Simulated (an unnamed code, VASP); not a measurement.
**One calculation of PbSe, two programs**

```
Pb Se
1.0
     0.00000    3.53069    3.53069
     3.53069    0.00000    3.53069
     3.53069    3.53069    0.00000
Pb Se
1 1
Direct
  0.00000 0.00000 0.00000
  0.25000 0.25000 0.25000
```

Change from the starting cell: hydrostatic strain +3.1%.

Alike in both runs: task single point; functional PBE; k mesh 6 × 6 × 6; occupations fermi-dirac, width 0.02 eV; no spin polarisation.

```csv
,VASP,unnamed code
version,VASP 6.6.1,unnamed code
potentials or method,"VASP PAW PBE potentials, release 64 (Pb_d, Se)","plane waves, PAW"
plane-wave cutoff (eV),500,420
valence electrons in the cell,20,30
```

VASP gave:

- gap on the k mesh at the Fermi level (eV): 0.92
- pressure (GPa): -1.8

Problem. Which values does the unnamed code return?

Solution. gap on the k mesh at the Fermi level (eV): 0.91; pressure (GPa): -1.8.

VASP's potentials hold 20 valence electrons a cell and the unnamed code's 30, so a difference there can come from the potentials and not from the codes.

Neither program's run includes spin-orbit coupling.
